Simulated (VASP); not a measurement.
# Sb in VASP: single point with LDA

Aim: the single point of Sb with LDA.

All numbers are computed with VASP 6.6.1; they aren't measurements. Logs are shortened: lines on timing, memory, paths and dates and some standing lists are left out, and cuts for length are marked.

## Step 1: The cell of the first run

The cell holds a sheet with vacuum, 2 atoms: a = 4.006 Å, b = 4.006 Å, c = 27.100 Å, α = 90.00°, β = 90.00°, γ = 120.00°.

## Step 2: Single point, LDA

INCAR reads:

```
SYSTEM = Sb
PREC     = Accurate       ! precision mode
ENCUT    = 400            ! plane-wave cutoff, eV
EDIFF    = 1E-6           ! SCF threshold, eV
ISMEAR   = 0              ! smearing method
SIGMA    = 0.03           ! smearing width, eV
LREAL    = .FALSE.        ! projectors in reciprocal space
LASPH    = .TRUE.         ! aspherical terms in the spheres
NELM     = 120            ! most SCF steps
ALGO     = Normal         ! electronic algorithm
ISIF     = 2              ! what is computed and relaxed
LWAVE    = .FALSE.        ! write WAVECAR
LCHARG   = .FALSE.        ! write CHGCAR
LDIPOL   = .TRUE.       
IDIPOL   = 3            
DIPOL    = 0.5 0.5 0.289
NBANDS   = 12             ! bands
GGA_COMPAT= .FALSE.      
NELMDL   = -8
```

KPOINTS reads:

```
Automatic mesh
0
G
  12 12 1
  0 0 0
```

POSCAR reads:

```
Sb
1.0
    4.0057222573      0.0000000000      0.0000000000
   -2.0028611287      3.4690572354      0.0000000000
    0.0000000000      0.0000000000     27.1000000030
Sb
2
Direct
    0.3333333333      0.6666666667      0.2587665625
    0.6666666667      0.3333333333      0.3187242124
```

Potentials or basis: VASP PAW LDA potentials, release 64 (Sb).

The run is started by

```bash
cat potpaw_LDA.64/Sb/POTCAR > POTCAR
mpirun -np 1 vasp_std > vasp.out
```

OUTCAR:

```text
SYSTEM = Sb
   PREC = Accurate
   ENCUT = 400
   EDIFF = 1E-6
   ISMEAR = 0
   LREAL = .FALSE.
   LASPH = .TRUE.
   NELM = 120
   ISIF = 2
   NELMDL = -8

 ion  position               nearest neighbor table
   1  0.333  0.667  0.259-   2 2.83   2 2.83   2 2.83
   2  0.667  0.333  0.319-   1 2.83   1 2.83   1 2.83

  LATTYP: Found a hexagonal cell.
 ALAT       =     4.0057222573
 C/A-ratio  =     6.7653217728

  Lattice vectors:

 A1 = (   4.0057222573,   0.0000000000,   0.0000000000)
 A2 = (  -2.0028611287,   3.4690572354,   0.0000000000)
 A3 = (   0.0000000000,   0.0000000000,  27.1000000030)

Analysis of symmetry for initial positions (statically):
=====================================================================
 Subroutine PRICEL returns:
 Original cell was already a primitive cell.

 Routine SETGRP: Setting up the symmetry group for a
 hexagonal supercell.

 Subroutine GETGRP returns: Found 12 space group operations
 (whereof  6 operations were pure point group operations)
 out of a pool of 24 trial point group operations.

The static configuration has the point symmetry C_3v.
 The point group associated with its full space group is D_3d.

Analysis of symmetry for dynamics (positions and initial velocities):
=====================================================================
 Subroutine PRICEL returns:
 Original cell was already a primitive cell.

 Routine SETGRP: Setting up the symmetry group for a
 hexagonal supercell.

 Subroutine GETGRP returns: Found 12 space group operations
 (whereof  6 operations were pure point group operations)
 out of a pool of 24 trial point group operations.

The dynamic configuration has the point symmetry C_3v.
 The point group associated with its full space group is D_3d.

 Subroutine INISYM returns: Found 12 space group operations
 (whereof  6 operations are pure point group operations),
 and found     1 'primitive' translations

----------------------------------------------------------------------------------------

                                     Primitive cell

  volume of cell :     376.5838

  direct lattice vectors                    reciprocal lattice vectors
     4.005722257  0.000000000  0.000000000     0.249642870  0.144131378  0.000000000
    -2.002861129  3.469057235  0.000000000     0.000000000  0.288262756  0.000000000
     0.000000000  0.000000000 27.100000003     0.000000000  0.000000000  0.036900369

  length of vectors
     4.005722257  4.005722257 27.100000003     0.288262756  0.288262756  0.036900369

  position of ions in fractional coordinates (direct lattice)
     0.333333333  0.666666667  0.258766562
     0.666666667  0.333333333  0.318724212

  ion indices of the primitive-cell ions
   primitive index   ion index
                 1           1
                 2           2

----------------------------------------------------------------------------------------

 KPOINTS: Automatic mesh

Automatic generation of k-mesh.
 Grid dimensions read from file:
 generate k-points for:   12   12    1

 Generating k-lattice:

  Cartesian coordinates                     Fractional coordinates (reciprocal lattice)
     0.020803572  0.012010948  0.000000000     0.083333333  0.000000000  0.000000000
     0.000000000  0.024021896  0.000000000     0.000000000  0.083333333  0.000000000
     0.000000000  0.000000000  0.036900369     0.000000000  0.000000000  1.000000000

  Length of vectors
     0.024021896  0.024021896  0.036900369

  Shift w.r.t. Gamma in fractional coordinates (k-lattice)
     0.000000000  0.000000000  0.000000000

 Subroutine IBZKPT returns following result:
 ===========================================

 Found     19 irreducible k-points:

 Following reciprocal coordinates:
            Coordinates               Weight
  0.000000  0.000000  0.000000      1.000000
  0.083333  0.000000  0.000000      6.000000
  0.166667  0.000000  0.000000      6.000000
  0.250000  0.000000  0.000000      6.000000
  0.333333 -0.000000  0.000000      6.000000
  0.416667 -0.000000  0.000000      6.000000
[... 11 lines left out ...]
  0.333333  0.250000  0.000000     12.000000
  0.333333  0.333333  0.000000      2.000000
   k-points           NKPTS =     19   k-points in BZ     NKDIM =     19   number of bands    NBANDS=     12
   number of dos      NEDOS =    301   number of ions     NIONS =      2
   total plane-waves  NPLWV = 141120
   dimension x,y,z NGX =    28 NGY =   28 NGZ =  180
   dimension x,y,z NGXF=    56 NGYF=   56 NGZF=  360
   ions per type =               2
   NGX,Y,Z   is equivalent  to a cutoff of  11.62, 11.62, 11.04 a.u.
   NGXF,Y,Z  is equivalent  to a cutoff of  23.24, 23.24, 22.08 a.u.
 SYSTEM =  Sb
   PREC   = accura    normal or accurate (medium, high low for compatibility)
   ISTART =      0    job   : 0-new  1-cont  2-samecut
   ICHARG =      2    charge: 1-file 2-atom 10-const
   ISPIN  =      1    spin polarized calculation?
   LNONCOLLINEAR =      F non collinear calculations
   LSORBIT =      F    spin-orbit coupling
   LASPH  =      T    aspherical Exc in radial PAW
   ENCUT  =  400.0 eV  29.40 Ry    5.42 a.u.   6.53  6.53 44.19*2*pi/ulx,y,z
   NELM   =    120;   NELMIN=  2; NELMDL= -8     # of ELM steps
   EDIFF  = 0.1E-05   stopping-criterion for ELM
   LREAL  =      F    real-space projection
   EDIFFG = 0.1E-04   stopping-criterion for IOM
   NSW    =      0    number of steps for IOM
   IBRION =     -1    ionic relax: 0-MD 1-quasi-New 2-CG
   NFREE  =      0    steps in history (QN), initial steepest desc. (CG)
   ISIF   =      2    stress and relaxation
   ISYM   =      2    0-nonsym 1-usesym 2-fastsym
   POTIM  = 0.5000    time-step for ionic-motion
   TEBEG  =    0.0;   TEEND  =   0.0 temperature during run
   PSTRESS=    0.0 pullay stress
   NELECT =      10.0000    total number of electrons
   NUPDOWN=      -1.0000    fix difference up-down
   EMIN   =  10.00;   EMAX   =-10.00  energy-range for DOS
   EFERMI =   0.00;   METHOD = LEGACY
   ISMEAR =     0;   SIGMA  =   0.03  broadening in eV -4-tet -1-fermi 0-gaus
   EFERMI_NEDOS =   21; number of points for ismear=-14 and -15
   IALGO  =     38    algorithm
   IMIX   =      4    mixing-type and parameters
     AMIX     =   0.40;   BMIX     =  1.00
     AMIX_MAG =   1.60;   BMIX_MAG =  1.00
  volume/ion in A,a.u.               =     188.29      1270.66
  Fermi-wavevector in a.u.,A,eV,Ry     =   0.488413  0.922968  3.245639  0.238548
  Thomas-Fermi vector in A             =   1.490211
   LORBIT       =      0    0 simple, 1 ext, 2 COOP (PROOUT), +10 PAW based schemes
   GGA     = CA    functional components
   LHFCALC =     F    Hartree Fock is set to
   AEXX    =    0.0000 exact exchange contribution
   IVDW    =     0    specifies the selected vdW correction
   LEPSILON=     F    determine dielectric tensor
   LRPA    =     F    only Hartree local field effects (RPA)
 non-spin polarized calculation
 Gauss-broadening in eV      SIGMA  =   0.03
  energy-cutoff  :      400.00
  volume of cell :      376.58
 maximum number of plane-waves:      6941
 NGX is ok and might be reduce to    28

 number of electron      10.0000000 magnetization

 dipolmoment           0.000000      0.000000      0.000001 electrons x Angstroem

 number of electron       9.9999999 magnetization

 dipolmoment           0.000000      0.000000     -0.000000 electrons x Angstroem

 Free energy of the ion-electron system (eV)
  ---------------------------------------------------
  ext. energy  EPLUGINS =         0.00000000
  ---------------------------------------------------
  free energy    TOTEN  =        -9.12939373 eV

  energy without entropy =       -9.12939373  energy(sigma->0) =       -9.12939373

 E-fermi :  -2.9859     XC(G=0):  -2.0838

 val. band max:       -3.1292357591   @ k =   0.0000   0.0000   0.0000
 cond. band min:      -2.0187151959   @ k =   0.3333  -0.0000   0.0000
 fundamental gap:      1.1105205631
 Fermi energy:        -2.9859492559

 k-point     1 :       0.0000    0.0000    0.0000
  band No.  band energies     occupation
      1     -14.9798      2.00000
      2      -9.6315      2.00000
      3      -3.9687      2.00000
      4      -3.1292      2.00000
      5      -3.1292      2.00000
      6      -1.4471      0.00000
      7      -0.2652      0.00000
      8      -0.2652      0.00000
      9       1.1982      0.00000
     10       1.5736      0.00000
     11       2.0071      0.00000
     12       2.2692      0.00000

 k-point     2 :       0.0833    0.0000    0.0000
  band No.  band energies     occupation
      1     -14.8995      2.00000
      2      -9.6160      2.00000
      3      -3.9342      2.00000
      4      -3.9245      2.00000
      5      -3.3210      2.00000
      6      -0.9554      0.00000
      7      -0.3400      0.00000
      8      -0.0810      0.00000
      9       1.3104      0.00000
     10       1.6565      0.00000
     11       2.0910      0.00000
     12       2.3576      0.00000

 k-point     3 :       0.1667    0.0000    0.0000
  band No.  band energies     occupation
      1     -14.6609      2.00000
      2      -9.6070      2.00000
      3      -5.1289      2.00000
      4      -3.8232      2.00000
      5      -3.7414      2.00000
      6      -1.3831      0.00000
      7       0.2661      0.00000
      8       0.3065      0.00000
      9       1.5601      0.00000
     10       1.9055      0.00000
     11       2.3337      0.00000
     12       2.6100      0.00000

 k-point     4 :       0.2500    0.0000    0.0000
  band No.  band energies     occupation
      1     -14.2726      2.00000
      2      -9.7339      2.00000
      3      -6.0663      2.00000
      4      -4.1827      2.00000
      5      -3.7977      2.00000
      6      -1.9016      0.00000
      7       0.3533      0.00000
      8       0.4928      0.00000
      9       1.7879      0.00000
     10       2.2861      0.00000
     11       2.7350      0.00000
     12       3.0044      0.00000

 k-point     5 :       0.3333   -0.0000    0.0000
  band No.  band energies     occupation
      1     -13.7574      2.00000
      2     -10.1612      2.00000
      3      -6.4893      2.00000
      4      -4.5402      2.00000
      5      -4.0734      2.00000
      6      -2.0187      0.00000
      7      -0.1427      0.00000
      8       0.5437      0.00000
      9       2.2687      0.00000
     10       2.3906      0.00000
     11       3.2006      0.00000
     12       3.5217      0.00000
[... 153 lines left out ...]
      1     -12.6123      2.00000
      2     -11.2892      2.00000
      3      -6.5649      2.00000
      4      -5.4591      2.00000
      5      -4.7817      2.00000
      6      -1.2488      0.00000
      7      -0.1790      0.00000
      8       0.0880      0.00000
      9       2.2240      0.00000
     10       4.0848      0.00000
     11       4.3179      0.00000
     12       4.3966      0.00000

 k-point    17 :       0.2500    0.2500    0.0000
  band No.  band energies     occupation
      1     -12.9908      2.00000
      2     -10.8232      2.00000
      3      -6.4989      2.00000
      4      -5.9199      2.00000
      5      -4.3076      2.00000
      6      -1.2931      0.00000
      7      -0.4829      0.00000
      8       0.8713      0.00000
      9       2.9987      0.00000
     10       3.2843      0.00000
     11       3.6556      0.00000
     12       3.7589      0.00000

 k-point    18 :       0.3333    0.2500    0.0000
  band No.  band energies     occupation
      1     -12.4371      2.00000
      2     -11.3765      2.00000
      3      -6.8573      2.00000
      4      -5.5086      2.00000
      5      -4.7366      2.00000
      6      -1.6439      0.00000
      7       0.0230      0.00000
      8       0.6071      0.00000
      9       3.1009      0.00000
     10       3.6241      0.00000
     11       4.0905      0.00000
     12       4.4827      0.00000

 k-point    19 :       0.3333    0.3333    0.0000
  band No.  band energies     occupation
      1     -11.8923      2.00000
      2     -11.8923      2.00000
      3      -7.0534      2.00000
      4      -5.1065      2.00000
      5      -5.1065      2.00000
      6      -1.8728      0.00000
      7       0.4468      0.00000
      8       0.4468      0.00000
      9       3.3614      0.00000
     10       4.2675      0.00000
     11       4.2675      0.00000
     12       4.6675      0.00000

------------------------ aborting loop because EDIFF is reached ----------------------------------------

 vacuum level on the upper side and lower side of the slab       (xc-potential included)        -0.007        -0.007

  FORCE on cell =-STRESS in cart. coord.  units (eV):
  Direction    XX          YY          ZZ          XY          YZ          ZX
  --------------------------------------------------------------------------------------
  -------------------------------------------------------------------------------------
  Total        0.1246883      0.1246883      0.2545190     -0.0000000      0.0000000      0.0000000
  in kB        0.5304870      0.5304870      1.0828524     -0.0000000      0.0000000      0.0000000
  external PRESSURE =       0.7146088 kB  Pullay stress =       0.0000000 kB

 VOLUME and BASIS-vectors are now :
 -----------------------------------------------------------------------------
  energy-cutoff  :      400.00
  volume of cell :      376.58
      direct lattice vectors                 reciprocal lattice vectors
     4.005722257  0.000000000  0.000000000     0.249642870  0.144131378  0.000000000
    -2.002861129  3.469057235  0.000000000     0.000000000  0.288262756  0.000000000
     0.000000000  0.000000000 27.100000003     0.000000000  0.000000000  0.036900369

 POSITION                                       TOTAL-FORCE (eV/Angst)
 -----------------------------------------------------------------------------------
     -0.00000      2.31270      7.01257        -0.000000      0.000000     -0.160021
      2.00286      1.15635      8.63743         0.000000     -0.000000      0.160021
 -----------------------------------------------------------------------------------
    total drift:                               -0.000000      0.000000     -0.000003

  FREE ENERGIE OF THE ION-ELECTRON SYSTEM (eV)
  ---------------------------------------------------
  free  energy   TOTEN  =        -9.1293937308 eV

  energy  without entropy=       -9.1293937308  energy(sigma->0) =       -9.12939373

 vacuum level on the upper side and lower side of the slab         1.844         1.844
```

Run time: 46 s. Hardware: 1 thread of Intel Xeon 8481C, shared host; peak memory 0.29 GiB.

Results:

- Free energy: -9.1294 eV
- Largest force: 0.160 eV/Å
- Band gap on the k mesh: 1.11 eV (least direct gap 1.68 eV)

Forces on the atoms (eV/Å):
```
Sb   0.000  0.000 -0.160
Sb   0.000  0.000  0.160
```

Levels at points of the mesh, in eV from the valence-band top:
| k point | band 1 | band 2 | band 3 | band 4 | band 5 | band 6 | band 7 | band 8 | band 9 | band 10 |
| --- | --- | --- | --- | --- | --- | --- | --- | --- | --- | --- |
| (0.00, 0.00, 0.00) | -11.85 | -6.50 | -0.84 | 0.00 | 0.00 | 1.68 | 2.86 | 2.86 | 4.33 | 4.70 |
| (0.50, 0.00, 0.00) | -9.73 | -8.05 | -3.21 | -1.72 | -1.68 | 1.52 | 2.30 | 3.63 | 4.90 | 6.89 |

Caveat: spin-orbit coupling is left out, which moves the levels of the heavy elements.
